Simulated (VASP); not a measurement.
Here is a VASP 6.6.1 calculation.

The input INCAR:

```
PREC = Accurate ; ENCUT = 520
EDIFF = 1E-6 ; ISMEAR = 0
SIGMA = 0.01 ; LREAL = Auto
LASPH = True ; NELM = 120
ALGO = Normal ; ISIF = 2
LWAVE = False ; LCHARG = False
GGA = PE ; NBANDS = 84
NELECT = 124.0 ; GGA_COMPAT = False
```

Contents of KPOINTS:

```
Automatic mesh
0
Gamma
  1 1 1
  0.25 0.25 0.25
```

File POSCAR:

```
Si15HC16
1.0
    6.1879230256      0.0000000581      0.0000000000
   -3.0939615631      5.3588985078      0.0000000000
    0.0000000000      0.0000000000     10.1287833594
Si C H
15 16 1
Direct
    0.3339926863      0.1636687921      0.9370438670
    0.0034534357      0.0017091195      0.6891869848
   -0.0077210977     -0.0072221810      0.1875198721
    0.3319461722      0.6632894308      0.9354188168
    0.1613357434      0.8374003792      0.4377285066
   -0.0071999410      0.4969556749      0.6901128024
   -0.0100716784      0.5045705482      0.1909169606
    0.8301676438      0.1621593267      0.9368923262
    0.6463730890      0.3102910700      0.4312684630
    0.4978938102     -0.0049753836      0.6874274581
    0.4939571091     -0.0049913445      0.1841262715
    0.8345051592      0.6675849327      0.9413088353
    0.6799325081      0.8437958830      0.4384562780
    0.5070822437      0.4996926234      0.6898108557
    0.5049574811      0.5060103997      0.1893408910
    0.3370344179      0.1651234623      0.7507438258
    0.1619882112      0.3367821896      0.2230617137
    0.0115774688      0.0148404361      0.5007960823
    0.0006105707      0.0017651079      0.0011036307
    0.3312954669      0.6596492251      0.7473998202
    0.1630288865      0.8356842358      0.2502396481
   -0.0507258478      0.5198237005      0.5079400374
   -0.0005011434      0.4953128660      0.0015839384
    0.8326664851      0.1625531072      0.7498673350
    0.6561546294      0.3264553251      0.2469351516
    0.4913604931     -0.0126080010      0.5009371043
    0.4968028244     -0.0049272750     -0.0007017928
    0.8373186185      0.6680737096      0.7577720265
    0.6634517976      0.8362454178      0.2502758640
    0.5636585944      0.5271570249      0.5078500408
    0.4968552435      0.4975076843      0.0004316549
    0.1385872782      0.2182670350      0.4771415141
```

Potentials or basis: VASP PAW PBE potentials, release 64 (Si, C, H).

Command:

```sh
$ cat potpaw_PBE.64/Si/POTCAR potpaw_PBE.64/C/POTCAR potpaw_PBE.64/H/POTCAR > POTCAR
$ mpirun -np 1 vasp_std > vasp.out
```

(1) Estimate the largest force.

Results:

(1) 0.510 eV/Å.

Caveat: the k points lie up to 0.59 Å⁻¹ apart; the cell carries a net charge on a neutralising background, which shifts energy and pressure.

Time and hardware: the PBE single point behind this (32 atoms in its input) took 6.5 min on one MPI rank of Intel Xeon (Emerald Rapids). The host was shared, so the time is rough.
